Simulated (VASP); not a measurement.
Crystal: TiTe2.

```
Ti Te
1.0
     3.67895    0.00000    0.00000
    -1.83948    3.18606    0.00000
     0.00000    0.00000    6.37351
Ti Te
1 2
Cartesian
  0.0000 0.0000 0.0000
  0.0000 2.1240 1.6861
  1.8395 1.0620 4.6874
```

| Property | Result |
| --- | --- |
| Program | VASP 6.6.1 |
| Task | relaxation of shape and atoms at fixed volume |
| Functional | PBE |
| Dispersion | D3(BJ) |
| Potentials or basis | VASP PAW PBE potentials, release 64 (Ti_sv, Te) |
| Cutoff | 500 eV |
| k mesh | 8 × 8 × 4 |
| Occupations | gaussian, width 0.05 eV |
| Spin | no spin polarisation |

At the start: pressure 2.4 GPa; volume 24.90 Å³/atom.

Where does the relaxation end?

Over 5 steps the energy falls by 9.7 meV/atom; space group P-3m1 (No. 164, to 0.1 Å) before and after.

The path:
```
step  energy change (eV)  largest force (eV/Å)  pressure (GPa)  volume (Å³)
   1              0.0000                0.5493            2.45        74.71
   2             -0.0212                0.2492            1.36        74.71
   3             -0.0261                0.0186            0.57        74.71
   4             -0.0282                0.0138            0.49        74.71
   5             -0.0290                0.0053            0.42        74.71
```

Final structure:
```
Ti Te
1.0
     3.69331    0.00000    0.00000
    -1.84666    3.19850    0.00000
     0.00000    0.00000    6.32404
Ti Te
1 2
Cartesian
  0.0000 0.0000 0.0000
  0.0000 2.1323 1.7269
  1.8467 1.0662 4.5971
```

Timing: the PBE+D3(BJ) cell relaxation behind this (3 atoms in its input) took 2.4 min (wall time) on one MPI rank of Intel Xeon 8481C. Launch command: `mpirun -np 1 vasp_std > vasp.out`. The host was shared with other jobs.
